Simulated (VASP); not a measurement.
# Sn15Se16 (a cell with a defect) in VASP: single point with PBE

Aim: the single point of Sn15Se16 (a cell with a defect) with PBE.

Everything below comes from runs of VASP 6.6.1. Logs are shortened: lines on timing, memory, paths and dates and some standing lists are left out, and cuts for length are marked.

## Step 1: The cell of the first run

The cell holds a defect, 31 atoms: a = 11.812 Å, b = 8.416 Å, c = 9.117 Å, α = 90.00°, β = 90.00°, γ = 90.00°.

## Step 2: Single point, PBE, collinear spin

File INCAR:

```
ALGO = Normal
EDIFF = 1E-6
ENCUT = 400
GGA = PE
GGA_COMPAT = False
ISIF = 2
ISMEAR = -1
ISPIN = 2
LASPH = True
LCHARG = False
LORBIT = 11
LREAL = Auto
LWAVE = False
MAGMOM = 0 0 0 0 0.01 0 0 0 0 0 0 0.13 0 0 0 0 0.12 0.01 0.06 0 0.12 0.01 0 0 0.11 0 0 0 0.12 0.02 0.02
NBANDS = 178
NELECT = 307.0
NELM = 200
NUPDOWN = 1.0
PREC = Accurate
SIGMA = 0.01
```

File KPOINTS:

```
Automatic mesh
0
Gamma
  1 1 1
  0.25 0.25 0.25
```

File POSCAR:

```
Sn15Se16
1.0
   11.8119576400      0.0000000000      0.0000000000
    0.0000000000      8.4159687000      0.0000000000
    0.0000000000      0.0000000000      9.1172328900
Sn Se
15 16
Direct
    0.3830968491      0.6433114043      0.3227407177
    0.8758434781      0.1180371514      0.4228965567
    0.3821486953      0.1410126511      0.3210368063
    0.1122945902      0.3878969489      0.0771479453
    0.6248137617      0.3568547802      0.6757031167
    0.8769262458      0.1146314387      0.9385215580
    0.3799072506      0.1478132283      0.8268983243
    0.1217748770      0.3895305505      0.5704364646
    0.6225856888      0.8490494337      0.1594295048
    0.8845889136      0.6086904929      0.4277459893
    0.1207211373      0.8900530033      0.0703772787
    0.6439878011      0.8554962088      0.7021266177
    0.8722962232      0.6043754528      0.9349770030
    0.3729471947      0.6366732830      0.8259758815
    0.1223266215      0.8923669573      0.5656063006
    0.1450617047      0.1453005335      0.2811798806
    0.6392708485      0.0938905566      0.4720823578
    0.3511968873      0.3977442764      0.0334732749
    0.8554706384      0.3605989923      0.2301020650
    0.1449272165      0.1465019800      0.7741815494
    0.6448925621      0.0837477153      0.9516994185
    0.3584209918      0.4022956536      0.5303570447
    0.8592188062      0.3452476626      0.7205296452
    0.1464305386      0.6484004554      0.2752844055
    0.6529827026      0.6111358153      0.4875544696
    0.3574309975      0.9022814990      0.0326838480
    0.8577739780      0.8473311036      0.2155502734
    0.1389017333      0.6479457073      0.7782281693
    0.6347855136      0.6091510884      0.9391704100
    0.3578090186      0.8992769469      0.5294352455
    0.8730170836      0.8532231145      0.7337970464
```

Potentials or basis: VASP PAW PBE potentials, release 64 (Sn_d, Se).

The run is started by

```sh
$ cat potpaw_PBE.64/Sn_d/POTCAR potpaw_PBE.64/Se/POTCAR > POTCAR
$ mpirun -np 1 vasp_std > vasp.out
```

OUTCAR:

```text
EDIFF = 1E-6
   ENCUT = 400
   GGA = PE
   ISIF = 2
   ISMEAR = -1
   ISPIN = 2
   LASPH = True
   LORBIT = 11
   LREAL = Auto
   NELECT = 307.0
   NELM = 200
   NUPDOWN = 1.0
   PREC = Accurate

 ion  position               nearest neighbor table
   1  0.383  0.643  0.323-  22 2.79  24 2.83  30 2.88   9 3.64
   2  0.876  0.118  0.423-  19 2.70  17 2.84  27 2.97  15 3.71
   3  0.382  0.141  0.321-  30 2.80  16 2.82  22 2.93
   4  0.112  0.388  0.077-  16 2.79  18 2.85  24 2.87  13 3.61
   5  0.625  0.357  0.676-  25 2.76  23 2.80  17 2.89  29 3.21   7 3.66
   6  0.877  0.115  0.939-  21 2.76  23 2.79  31 2.89  11 3.65
   7  0.380  0.148  0.827-  26 2.80  20 2.82  18 2.84   5 3.66
   8  0.122  0.390  0.570-  20 2.78  22 2.82  28 2.89  10 3.60
   9  0.623  0.849  0.159-  21 2.75  27 2.82  29 2.85   1 3.64
  10  0.885  0.609  0.428-  19 2.78  25 2.79  27 2.81   8 3.60
  11  0.121  0.890  0.070-  24 2.78  26 2.82  16 2.90   6 3.65
  12  0.644  0.855  0.702-  31 2.72  25 2.84  17 2.90  21 2.98  29 3.00
  13  0.872  0.604  0.935-  31 2.78  29 2.81  23 2.93   4 3.61
  14  0.373  0.637  0.826-  18 2.77  28 2.80  26 2.93  29 3.27
  15  0.122  0.892  0.566-  30 2.80  28 2.83  20 2.87   2 3.71
  16  0.145  0.145  0.281-   4 2.79   3 2.82  11 2.90
  17  0.639  0.094  0.472-   2 2.84   5 2.89  12 2.90
  18  0.351  0.398  0.033-  14 2.77   7 2.84   4 2.85
  19  0.855  0.361  0.230-   2 2.70  10 2.78
  20  0.145  0.147  0.774-   8 2.78   7 2.82  15 2.87
  21  0.645  0.084  0.952-   9 2.75   6 2.76  12 2.98
  22  0.358  0.402  0.530-   1 2.79   8 2.82   3 2.93
  23  0.859  0.345  0.721-   6 2.79   5 2.80  13 2.93
  24  0.146  0.648  0.275-  11 2.78   1 2.83   4 2.87
  25  0.653  0.611  0.488-   5 2.76  10 2.79  12 2.84
  26  0.357  0.902  0.033-   7 2.80  11 2.82  14 2.93
  27  0.858  0.847  0.216-  10 2.81   9 2.82   2 2.97
  28  0.139  0.648  0.778-  14 2.80  15 2.83   8 2.89
  29  0.635  0.609  0.939-  13 2.81   9 2.85  12 3.00   5 3.21  14 3.27
  30  0.358  0.899  0.529-   3 2.80  15 2.80   1 2.88
  31  0.873  0.853  0.734-  12 2.72  13 2.78   6 2.89

  LATTYP: Found a simple orthorhombic cell.
 ALAT       =     8.4159687000
 B/A-ratio  =     1.0833254275
 C/A-ratio  =     1.4035172968

  Lattice vectors:

 A1 = (   0.0000000000,   8.4159687000,   0.0000000000)
 A2 = (   0.0000000000,   0.0000000000,   9.1172328900)
 A3 = (  11.8119576400,   0.0000000000,   0.0000000000)

Analysis of symmetry for initial positions (statically):
=====================================================================
 Subroutine PRICEL returns:
 Original cell was already a primitive cell.

 Routine SETGRP: Setting up the symmetry group for a
 simple orthorhombic supercell.

 Subroutine GETGRP returns: Found  1 space group operations
 (whereof  1 operations were pure point group operations)
 out of a pool of  8 trial point group operations.

The static configuration has the point symmetry C_1 .

Analysis of symmetry for dynamics (positions and initial velocities):
=====================================================================
 Subroutine PRICEL returns:
 Original cell was already a primitive cell.

 Routine SETGRP: Setting up the symmetry group for a
 simple orthorhombic supercell.

 Subroutine GETGRP returns: Found  1 space group operations
 (whereof  1 operations were pure point group operations)
 out of a pool of  8 trial point group operations.

The dynamic configuration has the point symmetry C_1 .

Analysis of structural, dynamic, and magnetic symmetry:
=====================================================================
 Subroutine PRICEL returns:
 Original cell was already a primitive cell.

 Routine SETGRP: Setting up the symmetry group for a
 simple orthorhombic supercell.

 Subroutine GETGRP returns: Found  1 space group operations
 (whereof  1 operations were pure point group operations)
 out of a pool of  8 trial point group operations.

The overall configuration has the point symmetry C_1 .

 Subroutine INISYM returns: Found  1 space group operations
 (whereof  1 operations are pure point group operations),
 and found     1 'primitive' translations

[... 94 lines left out ...]
     0.000000000  0.000000000  0.109682402     0.000000000  0.000000000  1.000000000

  Length of vectors
     0.084659972  0.118821735  0.109682402

  Shift w.r.t. Gamma in fractional coordinates (k-lattice)
     0.250000000  0.250000000  0.250000000

 Subroutine IBZKPT returns following result:
 ===========================================

 Found      4 irreducible k-points:

 Following reciprocal coordinates:
            Coordinates               Weight
  0.250000  0.250000  0.250000      2.000000
 -0.250000  0.250000 -0.250000      2.000000
 -0.250000 -0.250000  0.250000      2.000000
  0.250000 -0.250000 -0.250000      2.000000
   k-points           NKPTS =      4   k-points in BZ     NKDIM =      4   number of bands    NBANDS=    178
   number of dos      NEDOS =    301   number of ions     NIONS =     31
   total plane-waves  NPLWV = 268800
   dimension x,y,z NGX =    80 NGY =   56 NGZ =   60
   dimension x,y,z NGXF=   160 NGYF=  112 NGZF=  120
   ions per type =              15  16
   NGX,Y,Z   is equivalent  to a cutoff of  11.26, 11.06, 10.94 a.u.
   NGXF,Y,Z  is equivalent  to a cutoff of  22.52, 22.12, 21.88 a.u.
 SYSTEM =  unknown system
   PREC   = accura    normal or accurate (medium, high low for compatibility)
   ISTART =      0    job   : 0-new  1-cont  2-samecut
   ICHARG =      2    charge: 1-file 2-atom 10-const
   ISPIN  =      2    spin polarized calculation?
   LNONCOLLINEAR =      F non collinear calculations
   LSORBIT =      F    spin-orbit coupling
   LASPH  =      T    aspherical Exc in radial PAW
   ENCUT  =  400.0 eV  29.40 Ry    5.42 a.u.  19.26 13.72 14.87*2*pi/ulx,y,z
   NELM   =    200;   NELMIN=  2; NELMDL= -5     # of ELM steps
   EDIFF  = 0.1E-05   stopping-criterion for ELM
   LREAL  =      T    real-space projection
   EDIFFG = 0.1E-04   stopping-criterion for IOM
   NSW    =      0    number of steps for IOM
   IBRION =     -1    ionic relax: 0-MD 1-quasi-New 2-CG
   NFREE  =      0    steps in history (QN), initial steepest desc. (CG)
   ISIF   =      2    stress and relaxation
   ISYM   =      2    0-nonsym 1-usesym 2-fastsym
   POTIM  = 0.5000    time-step for ionic-motion
   TEBEG  =    0.0;   TEEND  =   0.0 temperature during run
   PSTRESS=    0.0 pullay stress
   NELECT =     307.0000    total number of electrons
   NUPDOWN=       1.0000    fix difference up-down
   EMIN   =  10.00;   EMAX   =-10.00  energy-range for DOS
   EFERMI =   0.00;   METHOD = LEGACY
   ISMEAR =    -1;   SIGMA  =   0.01  broadening in eV -4-tet -1-fermi 0-gaus
   EFERMI_NEDOS =   21; number of points for ismear=-14 and -15
   IALGO  =     38    algorithm
   IMIX   =      4    mixing-type and parameters
     AMIX     =   0.40;   BMIX     =  1.00
     AMIX_MAG =   1.60;   BMIX_MAG =  1.00
  volume/ion in A,a.u.               =      29.24       197.30
  Fermi-wavevector in a.u.,A,eV,Ry     =   1.141190  2.156536 17.719065  1.302315
  Thomas-Fermi vector in A             =   2.277891
   LORBIT       =     11    0 simple, 1 ext, 2 COOP (PROOUT), +10 PAW based schemes
   GGA     = PE    functional components
   LHFCALC =     F    Hartree Fock is set to
   AEXX    =    0.0000 exact exchange contribution
   IVDW    =     0    specifies the selected vdW correction
   LEPSILON=     F    determine dielectric tensor
   LRPA    =     F    only Hartree local field effects (RPA)
 spin polarized calculation
  energy-cutoff  :      400.00
  volume of cell :      906.34
 maximum number of plane-waves:     16455
 NGX is ok and might be reduce to    80
   NGX = 39   NGY = 27   NGZ = 29

 number of electron     307.0000018 magnetization       1.0000145

 Free energy of the ion-electron system (eV)
  ---------------------------------------------------
  ext. energy  EPLUGINS =         0.00000000
  ---------------------------------------------------
  free energy    TOTEN  =      -121.46020035 eV

  energy without entropy =     -121.46019977  energy(sigma->0) =     -121.46020006

 E-fermi :   4.3464     XC(G=0):  -9.2240

 val. band max:        4.3737990121   @ k =  -0.2500  -0.2500   0.2500
 cond. band min:       4.4646522011   @ k =   0.2500  -0.2500  -0.2500
 fundamental gap:      0.0908531889
 Fermi energy:         4.6613818427

 spin component 1

 k-point     1 :       0.2500    0.2500    0.2500
  band No.  band energies     occupation
      1     -16.9844      1.00000
      2     -16.9751      1.00000
      3     -16.9666      1.00000
      4     -16.9620      1.00000
      5     -16.9578      1.00000
      6     -16.9539      1.00000
[... 661 lines left out ...]
    164       6.5525      0.00000
    165       6.6208      0.00000
 Fermi energy:         4.3464177285

 spin component 2

 k-point     1 :       0.2500    0.2500    0.2500
  band No.  band energies     occupation
      1     -16.9748      1.00000
      2     -16.9663      1.00000
      3     -16.9617      1.00000
      4     -16.9535      1.00000
      5     -16.9451      1.00000
      6     -16.9408      1.00000
[... 661 lines left out ...]
    164       6.5657      0.00000
    165       6.6397      0.00000
 [bands above 165 left out]

------------------------ aborting loop because EDIFF is reached ----------------------------------------

  FORCE on cell =-STRESS in cart. coord.  units (eV):
  Direction    XX          YY          ZZ          XY          YZ          ZX
  --------------------------------------------------------------------------------------
  -------------------------------------------------------------------------------------
  Total        8.5128344      6.9385259      7.6578281     -1.0299632     -3.3397834     -1.1533888
  in kB       15.0485871     12.2655988     13.5371473     -1.8207203     -5.9039116     -2.0389063
  external PRESSURE =      13.6171111 kB  Pullay stress =       0.0000000 kB

 VOLUME and BASIS-vectors are now :
 -----------------------------------------------------------------------------
  energy-cutoff  :      400.00
  volume of cell :      906.34
      direct lattice vectors                 reciprocal lattice vectors
    11.811957640  0.000000000  0.000000000     0.084659972  0.000000000  0.000000000
     0.000000000  8.415968700  0.000000000     0.000000000  0.118821735  0.000000000
     0.000000000  0.000000000  9.117232890     0.000000000  0.000000000  0.109682402

 POSITION                                       TOTAL-FORCE (eV/Angst)
 -----------------------------------------------------------------------------------
      4.52512      5.41409      2.94250         0.008402      0.092314     -0.018259
     10.34543      0.99340      3.85565        -0.132167     -0.100022      0.064015
      4.51392      1.18676      2.92697         0.010678      0.097956      0.002356
      1.32642      3.26453      0.70338         0.009905      0.077563     -0.029170
      7.38027      3.00328      6.16054         0.036842     -0.143783     -0.000287
     10.35822      0.96473      8.55672        -0.001454     -0.115665     -0.002313
[... 23 lines left out ...]
      4.22642      7.56829      4.82698        -0.000765     -0.161307     -0.020010
     10.31204      7.18070      6.69020        -0.044677      0.146109     -0.014448
 -----------------------------------------------------------------------------------
    total drift:                                0.003597     -0.033142     -0.002498

  FREE ENERGIE OF THE ION-ELECTRON SYSTEM (eV)
  ---------------------------------------------------
  free  energy   TOTEN  =      -121.4602003541 eV

  energy  without entropy=     -121.4601997696  energy(sigma->0) =     -121.46020006

 total charge

# of ion       s       p       d       tot
------------------------------------------
    1        1.366   0.715   9.984  12.065
    2        1.349   0.741   9.985  12.075
    3        1.372   0.701   9.983  12.057
    4        1.362   0.718   9.987  12.066
    5        1.346   0.743   9.990  12.078
    6        1.347   0.745   9.989  12.082
[... 23 lines left out ...]
   30        1.473   2.315   0.021   3.809
   31        1.474   2.327   0.025   3.825
--------------------------------------------------
tot         43.859  48.001 150.169 242.029

 magnetization (x)

# of ion       s       p       d       tot
------------------------------------------
    1        0.001   0.000   0.000   0.001
    2        0.002  -0.002   0.001   0.001
    3        0.004   0.002   0.000   0.007
    4        0.003   0.001   0.000   0.004
    5        0.010  -0.001   0.001   0.010
    6        0.003   0.000   0.001   0.004
[... 23 lines left out ...]
   30        0.001   0.016   0.000   0.017
   31        0.000   0.017   0.000   0.018
--------------------------------------------------
tot          0.164   0.477   0.013   0.653
```

Run time: 43 min. Hardware: 1 thread of Intel Xeon 8259CL, shared host; peak memory 1.1 GiB.

Results:

```yaml
Free_energy: -121.4602 eV
Largest_force: 0.338 eV/Å
Net_moment: 1.00 μB per cell
Site_moments: Sn +0.00, +0.01, +0.14 (each value once); Se +0.00, +0.10, +0.01, +0.04, +0.09, +0.07, +0.02 (each value once) μB
Valence_electrons_inside_the_program's_atomic_spheres: Sn 12.06, 12.07, 12.08, 12.09 (each value once); Se 3.81, 3.78, 3.80, 3.82, 3.79, 3.83 (each value once)
```

Forces on the atoms (eV/Å):
```
Sn   0.008  0.092 -0.018
Sn  -0.132 -0.100  0.064
Sn   0.011  0.098  0.002
Sn   0.010  0.078 -0.029
Sn   0.037 -0.144  0.000
Sn  -0.001 -0.116 -0.002
Sn   0.002  0.080 -0.026
Sn   0.033  0.119 -0.021
Sn   0.031 -0.085 -0.034
Sn   0.016 -0.139 -0.021
Sn   0.045  0.119 -0.002
Sn  -0.028  0.018  0.028
Sn  -0.130 -0.101  0.024
Sn   0.004  0.104 -0.031
Sn   0.032  0.050 -0.010
Se   0.053 -0.133  0.008
Se   0.211  0.118  0.183
Se  -0.015 -0.125 -0.010
Se  -0.036  0.103 -0.059
Se   0.042 -0.112  0.050
Se  -0.048  0.168 -0.009
Se  -0.083 -0.180 -0.038
Se  -0.038  0.153  0.008
Se   0.076 -0.126  0.038
Se  -0.135  0.022 -0.147
Se  -0.107 -0.183 -0.069
Se  -0.065  0.155 -0.021
Se   0.033 -0.125  0.022
Se   0.218  0.207  0.155
Se  -0.001 -0.161 -0.020
Se  -0.045  0.146 -0.014
```

Caveat: the k points lie up to 0.37 Å⁻¹ apart; the cell carries a net charge on a neutralising background, which shifts energy and pressure; the cell is charged against a uniform background, so pressure and absolute levels hang on convention; spin-orbit coupling is left out, which moves the levels of the heavy elements; the total moment is fixed, so each spin has its own Fermi level and the state may be an excited one.
